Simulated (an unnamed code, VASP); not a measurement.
# Two plane-wave programs on Sb

```xyz
1
Lattice="-1.5203 1.5203 2.4304 1.5203 -1.5203 2.4304 1.5203 1.5203 -2.4304" Properties=species:S:1:pos:R:3 pbc="T T T"
Sb    0.0000    0.0000    0.0000
```

Change from the starting cell: z stretched by -2 % at fixed volume, PAW files.

Alike in both runs: task electric field gradients; functional PBE; k mesh 19 × 19 × 19; occupations fermi-dirac, width 0.05 eV; no spin polarisation.

```csv
,VASP,unnamed code
version,VASP 6.6.1,unnamed code
potentials or method,"VASP PAW PBE potentials, release 64 (Sb)","PAW with the unnamed code's default frozen-core files, scalar-relativistic"
plane-wave cutoff (eV),520,420
valence electrons in the cell,5,15
```

```tsv
	VASP	unnamed code	unnamed code less VASP
pressure (GPa)	18.9	19.0	+0.05
traceless stress, the component that is largest in VASP (GPa)	-0.05	0.01	+0.063
size of Vzz on the site where it differs most (V/Å²)	28.1	28.2	+0.08
```

With one functional, cell and mesh, what is left measures potentials, basis and numerics. VASP's potentials hold 5 valence electrons a cell and the unnamed code's 15, so a difference there can come from the potentials and not from the codes.

Spin-orbit coupling is off throughout.

Run times:

- unnamed code: 4.6 s of wall time on 1 thread of an Intel Xeon 6975P-C (Granite Rapids), started by `dft run input.yaml --threads 1 --pin off --max-ram 2048MiB --backend cpu --events-out ev --progress --plain --runs-dir out`.

Each time is that of a single run on a host shared with other jobs, which can slow it. A run may also have computed things that aren't shown. The unnamed code was a development build. These times show the scale of the cost.
